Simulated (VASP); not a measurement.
# Be (P6_3/mmc) in VASP: a series of runs, part 2 of 2

VASP 6.6.1. Earlier steps stand in the parts before.

## Step 4: Single point, PBE

This run uses another cell than the first one, of 5.31 Å³/atom, 0.769 times its volume.

File INCAR:

```
ALGO = Fast ; EDIFF = 1E-7
ENCUT = 520 ; GGA = PE
ISIF = 2 ; ISMEAR = -1
LASPH = True ; LCHARG = True
LELF = True ; LREAL = False
LVHAR = True ; LWAVE = False
NBANDS = 9 ; NELM = 100
PREC = Accurate ; SIGMA = 0.1
```

File KPOINTS:

```
k-points
0
Gamma
  24 24 14
```

File POSCAR:

```
Be
1.0
    1.9719414208      0.0000000000      0.0000000000
   -0.9859707104      1.7077513652      0.0000000000
    0.0000000000      0.0000000000      3.1511472147
Be
2
Direct
    0.3333333333      0.6666666667      0.2500000000
    0.6666666667      0.3333333333      0.7500000000
```

Potentials or basis: VASP PAW PBE potentials, release 64 (Be).

Launch:

```console
> cat potpaw_PBE.64/Be/POTCAR > POTCAR
> mpirun -np 1 vasp_std > vasp.out
```

OUTCAR:

```text
EDIFF = 1E-7
   ENCUT = 520
   GGA = PE
   ISIF = 2
   ISMEAR = -1
   LASPH = True
   LREAL = False
   NELM = 100
   PREC = Accurate

 ion  position               nearest neighbor table
   1  0.333  0.667  0.250-   2 1.94   2 1.94   2 1.94   2 1.94   2 1.94   2 1.94
   2  0.667  0.333  0.750-   1 1.94   1 1.94   1 1.94   1 1.94   1 1.94   1 1.94

  LATTYP: Found a hexagonal cell.
 ALAT       =     1.9719414208
 C/A-ratio  =     1.5979923042

  Lattice vectors:

 A1 = (   1.9719414208,   0.0000000000,   0.0000000000)
 A2 = (  -0.9859707104,   1.7077513652,   0.0000000000)
 A3 = (   0.0000000000,   0.0000000000,   3.1511472147)

Analysis of symmetry for initial positions (statically):
=====================================================================
 Subroutine PRICEL returns:
 Original cell was already a primitive cell.

 Routine SETGRP: Setting up the symmetry group for a
 hexagonal supercell.

 Subroutine GETGRP returns: Found 24 space group operations
 (whereof 12 operations were pure point group operations)
 out of a pool of 24 trial point group operations.

The static configuration has the point symmetry D_3d.
 The point group associated with its full space group is D_6h.

Analysis of symmetry for dynamics (positions and initial velocities):
=====================================================================
 Subroutine PRICEL returns:
 Original cell was already a primitive cell.

 Routine SETGRP: Setting up the symmetry group for a
 hexagonal supercell.

 Subroutine GETGRP returns: Found 24 space group operations
 (whereof 12 operations were pure point group operations)
 out of a pool of 24 trial point group operations.

The dynamic configuration has the point symmetry D_3d.
 The point group associated with its full space group is D_6h.

 Subroutine INISYM returns: Found 24 space group operations
 (whereof 12 operations are pure point group operations),
 and found     1 'primitive' translations

----------------------------------------------------------------------------------------

                                     Primitive cell

  volume of cell :      10.6118

  direct lattice vectors                    reciprocal lattice vectors
     1.971941421  0.000000000  0.000000000     0.507114456  0.292782667  0.000000000
    -0.985970710  1.707751365  0.000000000     0.000000000  0.585565335  0.000000000
     0.000000000  0.000000000  3.151147215     0.000000000  0.000000000  0.317344742

  length of vectors
     1.971941421  1.971941421  3.151147215     0.585565335  0.585565335  0.317344742

  position of ions in fractional coordinates (direct lattice)
     0.333333333  0.666666667  0.250000000
     0.666666667  0.333333333  0.750000000

  ion indices of the primitive-cell ions
   primitive index   ion index
                 1           1
                 2           2

----------------------------------------------------------------------------------------

 KPOINTS: k-points

Automatic generation of k-mesh.
 Grid dimensions read from file:
[... 22 lines left out ...]
  0.000000  0.000000  0.000000      1.000000
  0.041667  0.000000  0.000000      6.000000
  0.083333  0.000000  0.000000      6.000000
  0.125000  0.000000  0.000000      6.000000
  0.166667  0.000000  0.000000      6.000000
  0.208333  0.000000  0.000000      6.000000
[... 16 lines left out ...]
  0.416667  0.041667  0.000000     12.000000
  0.458333  0.041667  0.000000     12.000000
 [... further k-points ...]
   k-points           NKPTS =    488   k-points in BZ     NKDIM =    488   number of bands    NBANDS=      9
   number of dos      NEDOS =    301   number of ions     NIONS =      2
   total plane-waves  NPLWV =   6144
   dimension x,y,z NGX =    16 NGY =   16 NGZ =   24
   dimension x,y,z NGXF=    32 NGYF=   32 NGZF=   48
   ions per type =               2
   NGX,Y,Z   is equivalent  to a cutoff of  13.49, 13.49, 12.66 a.u.
   NGXF,Y,Z  is equivalent  to a cutoff of  26.98, 26.98, 25.32 a.u.
 SYSTEM =  unknown system
   PREC   = accura    normal or accurate (medium, high low for compatibility)
   ISTART =      0    job   : 0-new  1-cont  2-samecut
   ICHARG =      2    charge: 1-file 2-atom 10-const
   ISPIN  =      1    spin polarized calculation?
   LNONCOLLINEAR =      F non collinear calculations
   LSORBIT =      F    spin-orbit coupling
   LASPH  =      T    aspherical Exc in radial PAW
   ENCUT  =  520.0 eV  38.22 Ry    6.18 a.u.   3.67  3.67  5.86*2*pi/ulx,y,z
   NELM   =    100;   NELMIN=  2; NELMDL= -5     # of ELM steps
   EDIFF  = 0.1E-06   stopping-criterion for ELM
   LREAL  =      F    real-space projection
   EDIFFG = 0.1E-05   stopping-criterion for IOM
   NSW    =      0    number of steps for IOM
   IBRION =     -1    ionic relax: 0-MD 1-quasi-New 2-CG
   NFREE  =      0    steps in history (QN), initial steepest desc. (CG)
   ISIF   =      2    stress and relaxation
   ISYM   =      2    0-nonsym 1-usesym 2-fastsym
   POTIM  = 0.5000    time-step for ionic-motion
   TEBEG  =    0.0;   TEEND  =   0.0 temperature during run
   PSTRESS=    0.0 pullay stress
   NELECT =       4.0000    total number of electrons
   NUPDOWN=      -1.0000    fix difference up-down
   EMIN   =  10.00;   EMAX   =-10.00  energy-range for DOS
   EFERMI =   0.00;   METHOD = LEGACY
   ISMEAR =    -1;   SIGMA  =   0.10  broadening in eV -4-tet -1-fermi 0-gaus
   EFERMI_NEDOS =   21; number of points for ismear=-14 and -15
   IALGO  =     68    algorithm
   IMIX   =      4    mixing-type and parameters
     AMIX     =   0.40;   BMIX     =  1.00
     AMIX_MAG =   1.60;   BMIX_MAG =  1.00
  volume/ion in A,a.u.               =       5.31        35.81
  Fermi-wavevector in a.u.,A,eV,Ry     =   1.182585  2.234762 19.027848  1.398507
  Thomas-Fermi vector in A             =   2.318836
   LORBIT       =      0    0 simple, 1 ext, 2 COOP (PROOUT), +10 PAW based schemes
   GGA     = PE    functional components
   LHFCALC =     F    Hartree Fock is set to
   AEXX    =    0.0000 exact exchange contribution
   IVDW    =     0    specifies the selected vdW correction
   LEPSILON=     F    determine dielectric tensor
   LRPA    =     F    only Hartree local field effects (RPA)
 non-spin polarized calculation
 RMM-DIIS sequential band-by-band and
  energy-cutoff  :      520.00
  volume of cell :       10.61
 maximum number of plane-waves:       300
 NGX is ok and might be reduce to    16
   NGX =  7   NGY =  7   NGZ = 11

 number of electron       4.0000000 magnetization

 Free energy of the ion-electron system (eV)
  ---------------------------------------------------
  ext. energy  EPLUGINS =         0.00000000
  ---------------------------------------------------
  free energy    TOTEN  =        -6.37500030 eV

  energy without entropy =       -6.37028385  energy(sigma->0) =       -6.37264207

 E-fermi :  10.7801     XC(G=0): -11.9968

 val. band max:       10.7503052946   @ k =   0.2917   0.2917   0.0714
 cond. band min:      10.7922855908   @ k =   0.3333   0.0417   0.0000
 fundamental gap:      0.0419802963
 Fermi energy:        10.7800618528

 k-point     1 :       0.0000    0.0000    0.0000
  band No.  band energies     occupation
      1      -2.7800      2.00000
      2       4.5110      2.00000
      3      13.3257      0.00000
      4      32.9627      0.00000
      5      32.9627      0.00000
      6      36.5965      0.00000
      7      36.5965      0.00000
      8      39.0375      0.00000
      9      45.7005      0.00000
[... 265 lines left out ...]
 k-point    24 :       0.4583    0.0417    0.0000
  band No.  band energies     occupation
      1       4.0835      2.00000
      2       7.5275      2.00000
      3      15.2712      0.00000
      4      19.1732      0.00000
      5      20.4416      0.00000
      6      22.0954      0.00000
      7      26.1545      0.00000
      8      33.8604      0.00000
      9      39.2836      0.00000

 [... further k-points ...]

------------------------ aborting loop because EDIFF is reached ----------------------------------------

  FORCE on cell =-STRESS in cart. coord.  units (eV):
  Direction    XX          YY          ZZ          XY          YZ          ZX
  --------------------------------------------------------------------------------------
  -------------------------------------------------------------------------------------
  Total        6.3029946      6.3029946      6.3064591      0.0000000      0.0000000      0.0000000
  in kB      951.6344908    951.6344908    952.1575644      0.0000000      0.0000000      0.0000000
  external PRESSURE =     951.8088487 kB  Pullay stress =       0.0000000 kB

 VOLUME and BASIS-vectors are now :
 -----------------------------------------------------------------------------
  energy-cutoff  :      520.00
  volume of cell :       10.61
      direct lattice vectors                 reciprocal lattice vectors
     1.971941421  0.000000000  0.000000000     0.507114456  0.292782667  0.000000000
    -0.985970710  1.707751365  0.000000000     0.000000000  0.585565335  0.000000000
     0.000000000  0.000000000  3.151147215     0.000000000  0.000000000  0.317344742

 POSITION                                       TOTAL-FORCE (eV/Angst)
 -----------------------------------------------------------------------------------
     -0.00000      1.13850      0.78779        -0.000000      0.000000      0.000000
      0.98597      0.56925      2.36336         0.000000      0.000000      0.000000
 -----------------------------------------------------------------------------------
    total drift:                                0.000000     -0.000000      0.000000

  FREE ENERGIE OF THE ION-ELECTRON SYSTEM (eV)
  ---------------------------------------------------
  free  energy   TOTEN  =        -6.3750002963 eV

  energy  without entropy=       -6.3702838491  energy(sigma->0) =       -6.37264207
```

OSZICAR:

```text
N       E                     dE             d eps       ncg     rms          rms(c)
DAV:   1    -0.122761365937E-01   -0.12276E-01   -0.19509E+03  9024   0.383E+02
DAV:   2    -0.649435298239E+01   -0.64821E+01   -0.63138E+01 12681   0.673E+01
DAV:   3    -0.654918008322E+01   -0.54827E-01   -0.53508E-01 10058   0.414E+00
DAV:   4    -0.654924011924E+01   -0.60036E-04   -0.60032E-04 10678   0.133E-01
DAV:   5    -0.654924014961E+01   -0.30375E-07   -0.29846E-07  9862   0.298E-03    0.185E+00
RMM:   6    -0.641397719517E+01    0.13526E+00   -0.27821E-02  8897   0.202E+00    0.118E+00
RMM:   7    -0.637518024505E+01    0.38797E-01   -0.23291E-02  9045   0.180E+00    0.557E-02
RMM:   8    -0.637500362821E+01    0.17662E-03   -0.64420E-04  9861   0.253E-01    0.288E-02
RMM:   9    -0.637499865735E+01    0.49709E-05   -0.27617E-05 10406   0.414E-02    0.186E-02
RMM:  10    -0.637500272657E+01   -0.40692E-05   -0.30476E-06 10140   0.206E-02    0.762E-03
RMM:  11    -0.637500065517E+01    0.20714E-05   -0.37187E-07 10262   0.582E-03    0.151E-03
RMM:  12    -0.637500034457E+01    0.31059E-06   -0.45075E-08  9261   0.223E-03    0.280E-04
RMM:  13    -0.637500029630E+01    0.48271E-07   -0.41819E-09  7977   0.672E-04
   1 F= -.63750003E+01 E0= -.63726421E+01  d E =-.471645E-02
```

stdout:

```text
POSCAR found type information on POSCAR Be
 POSCAR found :  1 types and       2 ions
 scaLAPACK will be used
 LDA part: xc-table for (Slater+PW92), standard interpolation
 POSCAR, INCAR and KPOINTS ok, starting setup
 FFT: planning ... GRIDC
 FFT: planning ... GRID_SOFT
 FFT: planning ... GRID
 WAVECAR not read
 entering main loop
```

Wall time 20 s (1 thread of Intel Xeon Platinum 8488C (Sapphire Rapids), shared host); peak memory 0.14 GiB.

What came out:

- Free energy: -6.3750 eV
- Pressure: 95.2 GPa
- Band gap on the k mesh: zero (band 2 reaches 11.92 eV, above the bottom of band 3 at 9.35 eV)

Levels at points of the mesh, in eV from the Fermi level:
```csv
k point,band 1,band 2,band 3,band 4,band 5
"(0.00, 0.00, 0.00)",-13.56,-6.27,2.55,22.18,22.18
"(0.50, 0.00, 0.00)",-6.62,-3.45,4.70,8.02,9.76
"(0.00, 0.00, 0.50)",-11.19,-11.19,13.98,13.98,24.41
"(0.50, 0.00, 0.50)",-4.95,-4.95,3.16,3.16,16.38
```
